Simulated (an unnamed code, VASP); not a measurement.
**One calculation of S, two programs**

```
S
1.0
     6.99328    0.00000    0.00000
     0.15581    3.90372    0.00000
     1.81102    0.54345    4.21419
S
4
Direct
  0.35557 0.27500 0.30052
  0.80897 0.90193 0.67200
  0.16689 0.19253 0.27830
  0.28025 0.94000 0.59137
```

Alike in both runs: task relaxation of cell and atoms; functional PBE; k mesh 4 × 4 × 4; occupations gaussian, width 0.1 eV; no spin polarisation.

|  | VASP | unnamed code |
| --- | --- | --- |
| version | VASP 6.6.1 | unnamed code |
| potentials or method | VASP PAW PBE potentials, release 64 (S), cutoff 500 eV | scalar-relativistic, plane waves, PAW |
| valence electrons in the cell | 24 | 24 |

The unnamed code gave:

- gap on the k mesh at the Fermi level, each at its own relaxed structure (eV): 1.66
- relaxed volume (Å³/atom): 36.02
- relaxed length of the cell vector where the two differ most in proportion (Å): 5.303

Which values does VASP return?

gap on the k mesh at the Fermi level, each at its own relaxed structure (eV): 0.55; relaxed volume (Å³/atom): 33.46; relaxed length of the cell vector where the two differ most in proportion (Å): 3.559.

One of these differences is far larger than is usual between the two programs; its cause wasn't traced.

Noted on VASP's run: the volume moved by over 15 %.
